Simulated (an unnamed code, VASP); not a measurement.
**One calculation of Nb, two programs**

INCAR

```
SYSTEM = Nb
ALGO = Fast ; EDIFF = 1E-7
ENCUT = 520 ; GGA = PS
ISIF = 2 ; ISMEAR = 0
LASPH = .True. ; LCHARG = .True.
LELF = .True. ; LREAL = .False.
LVHAR = .True. ; LWAVE = .False.
NBANDS = 12 ; NELM = 100
PREC = Accurate ; SIGMA = 0.15
```

KPOINTS

```
k-points
0
Gamma
  22 22 22
  0 0 0
```

The input POSCAR:

```
Nb
1.0
    0.0000000000      1.8843456462      2.6644647437
    1.8843456462      0.0000000000      2.6644647437
    1.8843456462      1.8843456462      0.0000000000
Nb
1
Direct
    0.0000000000      0.0000000000      0.0000000000
```

Input for the unnamed code:

```yaml
crystal:
  lattice:
    - [0.0, 1.8843456462, 2.6644647437]
    - [1.8843456462, 0.0, 2.6644647437]
    - [1.8843456462, 1.8843456462, 0.0]
  atoms:
    - { symbol: Nb, position: [0.0, 0.0, 0.0] }
basis:
  ecutwfc: 420
kpoints:
  mp_grid: { grid: [22, 22, 22] }
hamiltonian:
  xc: pbesol
scf:
  occupations: { method: gaussian, width: 0.15 }
output:
  forces: true
  stress: true
  eigenvalues: true
```

Alike in both runs: task single point; functional PBEsol; k mesh 22 × 22 × 22; occupations gaussian, width 0.15 eV; no spin polarisation.

```csv
,VASP,unnamed code
version,VASP 6.6.1,unnamed code
potentials or method,"VASP PAW PBE potentials, release 64 (Nb_sv)","scalar-relativistic, plane waves, PAW"
plane-wave cutoff (eV),520,420
valence electrons in the cell,13,13
```

The unnamed code gave:

```
gap on the k mesh at the Fermi level (eV)                     : none
pressure (GPa)                                                : -7.4
traceless stress, the component that is largest in VASP (GPa) : -11.74
```

Problem. Estimate VASP's values.

Solution. gap on the k mesh at the Fermi level (eV): none; pressure (GPa): -7.6; traceless stress, the component that is largest in VASP (GPa): -11.81.

VASP's potentials were made for PBE, not for PBEsol. A gap of «none» marks a metal or a gap that the smearing closes. With one functional, cell and mesh, what is left measures potentials, basis and numerics.

Run times:

- unnamed code: 14 s of wall time on 1 thread of an Arm Neoverse V1, started by `dft run input.yaml --threads 1 --pin off --max-ram 2560MiB --backend cpu --events-out ev --progress --plain --runs-dir out`.

Each run was timed once on a shared host, so it is rough. A run may also have computed things that aren't shown. The unnamed code was a development build. These times show the scale of the cost.
